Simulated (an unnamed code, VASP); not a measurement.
# La2SnO4 in VASP and in the unnamed code

File INCAR:

```
ALGO = Normal
EDIFF = 1E-6
ENCUT = 600
GGA = PE
GGA_COMPAT = False
ISIF = 2
ISMEAR = 0
LASPH = True
LCHARG = False
LMAXMIX = 6
LREAL = False
LWAVE = False
NBANDS = 39
NELM = 200
PREC = Accurate
SIGMA = 0.02
```

Contents of KPOINTS:

```
k-points
0
Gamma
  10 10 10
```

File POSCAR:

```
La2SnO4
1.0
   -2.0460943059      2.0460943059      7.2890611394
    2.0460943059     -2.0460943059      7.2890611394
    2.0460943059      2.0460943059     -7.2890611394
La Sn O
2 1 4
Direct
    0.3649228932      0.3649228932      0.0000000000
    0.6918212589      0.6918212589      0.0000000000
    0.0299986171      0.0299986171      0.0000000000
    0.9711159952      0.4711159952      0.5000000000
    0.4711159952      0.9711159952      0.5000000000
    0.2655126203      0.7655126203      0.5000000000
    0.7655126203      0.2655126203      0.5000000000
```

Input for the unnamed code:

```yaml
crystal:
  lattice:
    - [-2.0460943059, 2.0460943059, 7.2890611394]
    - [2.0460943059, -2.0460943059, 7.2890611394]
    - [2.0460943059, 2.0460943059, -7.2890611394]
  atoms:
    - { symbol: La, position: [0.3649228932, 0.3649228932, 0.0] }
    - { symbol: La, position: [0.6918212589, 0.6918212589, 0.0] }
    - { symbol: Sn, position: [0.0299986171, 0.0299986171, 0.0] }
    - { symbol: O, position: [0.9711159952, 0.4711159952, 0.5] }
    - { symbol: O, position: [0.4711159952, 0.9711159952, 0.5] }
    - { symbol: O, position: [0.2655126203, 0.7655126203, 0.5] }
    - { symbol: O, position: [0.7655126203, 0.2655126203, 0.5] }
basis:
  ecutwfc: 420
kpoints:
  mp_grid: { grid: [10, 10, 10] }
hamiltonian:
  xc: pbe
scf:
  occupations: { method: gaussian, width: 0.02 }
output:
  forces: false
  stress: false
  eigenvalues: true
  eigenstates:
    kpoints:
      - [0.34375, -0.34375, 0.34375]
      - [0.33723708, -0.33723708, 0.35026292]
      - [0.35026292, -0.35026292, 0.33723708]
      - [0.35026292, -0.35026292, 0.35026292]
      - [0.33723708, -0.33723708, 0.33723708]
      - [0.366951802, -0.320548198, 0.320548198]
      - [0.320548198, -0.366951802, 0.366951802]
      - [0.34375, -0.34375, 0.35296066]
      - [0.34375, -0.34375, 0.33453934]
      - [0.355550821, -0.322738518, 0.331949179]
      - [0.331949179, -0.364761482, 0.355550821]
      - [0.364761482, -0.331949179, 0.331949179]
      - [0.322738518, -0.355550821, 0.355550821]
      - [0.357145567, -0.330354433, 0.337874906]
      - [0.330354433, -0.357145567, 0.349625094]
      - [0.5, 0.5, 0.5]
      - [0.49348708, 0.50651292, 0.50651292]
      - [0.50651292, 0.49348708, 0.49348708]
      - [0.50651292, 0.49348708, 0.50651292]
      - [0.49348708, 0.50651292, 0.49348708]
      - [0.523201802, 0.523201802, 0.476798198]
      - [0.476798198, 0.476798198, 0.523201802]
      - [0.5, 0.5, 0.50921066]
      - [0.5, 0.5, 0.49078934]
      - [0.511800821, 0.521011482, 0.488199179]
      - [0.488199179, 0.478988518, 0.511800821]
      - [0.521011482, 0.511800821, 0.488199179]
      - [0.478988518, 0.488199179, 0.511800821]
      - [0.513395567, 0.513395567, 0.494124906]
      - [0.486604433, 0.486604433, 0.505875094]
    e_range: [-3.276543, 3.276543]
checkpoint:
  read: start.run
  write: ck
  compress: false
  write_wavefunctions: false
  write_every: 100000
```

Alike in both runs: task single point; functional PBE; k mesh 10 × 10 × 10; occupations gaussian, width 0.02 eV; no spin polarisation.

```csv
,VASP,unnamed code
version,VASP 6.6.1,unnamed code
potentials or method,"VASP PAW PBE potentials, release 64 (La, Sn_d, O)","scalar-relativistic, plane waves, PAW"
plane-wave cutoff (eV),600,420
valence electrons in the cell,60,60
```

```tsv
	VASP	unnamed code	unnamed code less VASP
gap on the k mesh at the Fermi level (eV)	1.76	1.78	+0.020
least direct gap on the mesh (eV)	2.32	2.33	+0.008
```

Spin-orbit coupling is off throughout.

How long it took:

|  | VASP | unnamed code |
| --- | --- | --- |
| wall time | not given | 19 s |
| run on | 1 core | 1 thread |
| processor | Intel Xeon 8259CL | AMD EPYC 9R45 (Zen 5) |
| launch command | `mpirun -np 1 vasp_std > vasp.out` | `dft run input.yaml --threads 1 --pin off --max-ram 2560MiB --backend cpu --events-out ev --progress --plain --runs-dir out` |

Each time is that of a single run on a shared host, so it is rough. A run may also have computed things that aren't shown. The unnamed code was a development build. These times show the scale of the cost.
